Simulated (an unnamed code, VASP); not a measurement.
**I in VASP and in the unnamed code**

INCAR

```
SYSTEM = I
ALGO     = Normal         ! electronic algorithm
EDIFF    = 1E-6           ! SCF threshold, eV
ENCUT    = 520            ! plane-wave cutoff, eV
GGA      = PS             ! functional
GGA_COMPAT= .FALSE.      
ISIF     = 2              ! what is computed and relaxed
ISMEAR   = -1             ! smearing method
LASPH    = .TRUE.         ! aspherical terms in the spheres
LCHARG   = .TRUE.         ! write CHGCAR
LORBIT   = 11             ! projections on sites
LORBMOM  = .TRUE.       
LREAL    = .FALSE.        ! projectors in reciprocal space
LSORBIT  = .TRUE.         ! spin-orbit coupling
LVHAR    = .TRUE.       
LWAVE    = .FALSE.        ! write WAVECAR
MAGMOM   = 0 0 0          ! initial moments
NBANDS   = 18             ! bands
NELM     = 150            ! most SCF steps
PREC     = Accurate       ! precision mode
SIGMA    = 0.05           ! smearing width, eV
```

KPOINTS

```
k-points
0
G
  9 9 9
  0 0 0
```

Contents of POSCAR:

```
I
1.0
    0.0000000000      2.3967303343      3.9612912976
    2.2210941101      0.0000000000      3.9612912976
    2.2210941101      2.3967303343      0.0000000000
I
1
Direct
    0.0000000000      0.0000000000      0.0000000000
```

File input.yaml:

```yaml
crystal:
  lattice:
    - [0.0, 2.3967303343, 3.9612912976]
    - [2.2210941101, 0.0, 3.9612912976]
    - [2.2210941101, 2.3967303343, 0.0]
  atoms:
    - { symbol: I, position: [0.0, 0.0, 0.0] }
hamiltonian:
  xc: pbesol
  pseudopotentials: { kind: paw_fr }
magnetization:
  noncollinear: true
  spin_orbit: true
kpoints:
  mp_grid: { grid: [9, 9, 9] }
scf:
  occupations: { method: fermi_dirac, width: 0.05 }
output:
  forces: true
  stress: true
  eigenvalues: true
```

Alike in both runs: task single point; functional PBEsol; k mesh 9 × 9 × 9; occupations fermi-dirac, width 0.05 eV; non-collinear spin, spin-orbit coupling.

|  | VASP | unnamed code |
| --- | --- | --- |
| version | VASP 6.6.1 | unnamed code |
| potentials or method | VASP PAW PBE potentials, release 64 (I) | unnamed-code PAW |
| plane-wave cutoff (eV) | 520 | 420 |
| valence electrons in the cell | 7 | 17 |

|  | VASP | unnamed code | unnamed code less VASP |
| --- | --- | --- | --- |
| pressure (GPa) | -1.7 | -1.7 | +0.05 |
| traceless stress, the component that is largest in VASP (GPa) | 1.24 | 1.19 | -0.048 |

VASP's potentials were made for PBE, not for PBEsol. VASP's potentials hold 7 valence electrons a cell and the unnamed code's 17, so a difference there can come from the potentials and not from the codes.

Run times:

- unnamed code: 7.1 s of wall time on 2 threads of an AMD EPYC 7B13 (Zen 3), started by `dft run input.yaml --threads 2 --pin off --max-ram 5120MiB --backend cpu --events-out ev --progress --plain --runs-dir out`.

Each run was timed once on a host shared with other jobs, which can slow it. A time includes anything else that the run computed. The unnamed code was a development build.
